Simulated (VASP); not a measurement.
A run of VASP 6.6.1:

INCAR

```
PREC = Accurate
ENCUT = 520
EDIFF = 1E-6
ISMEAR = 0
SIGMA = 0.1
LREAL = False
LASPH = True
NELM = 120
ALGO = Normal
ISIF = 2
LWAVE = False
LCHARG = True
LDIPOL = True
IDIPOL = 3
DIPOL = 0.5 0.5 0.500
GGA = PE
IVDW = 12
LELF = True
LVHAR = True
LVACPOTAV = True
NBANDS = 22
GGA_COMPAT = False
NELMDL = -8
```

File KPOINTS:

```
Automatic mesh
0
Gamma
  15 15 1
```

File POSCAR:

```
Nb2N
1.0
    3.0530000000      0.0000000000      0.0000000000
   -1.5265000000      2.6439755578      0.0000000000
    0.0000000000      0.0000000000     30.0000000000
Nb N
2 1
Direct
    0.3333333333      0.6666666667      0.5406833333
    0.6666666667      0.3333333333      0.4593166667
    0.0000000000      0.0000000000      0.5000000000
```

Potentials or basis: VASP PAW PBE potentials, release 64 (Nb_sv, N).

The run is started by

```console
$ cat potpaw_PBE.64/Nb_sv/POTCAR potpaw_PBE.64/N/POTCAR > POTCAR
$ mpirun -np 1 vasp_std > vasp.out
```

Hardware: 1 thread of Intel Xeon 8259CL, on a shared host.

How long does it take, and how much memory?

Wall time 7.1 min on 1 thread of Intel Xeon 8259CL (shared host), peak memory 0.42 GiB. Counts: scf iterations 26, k points 27.
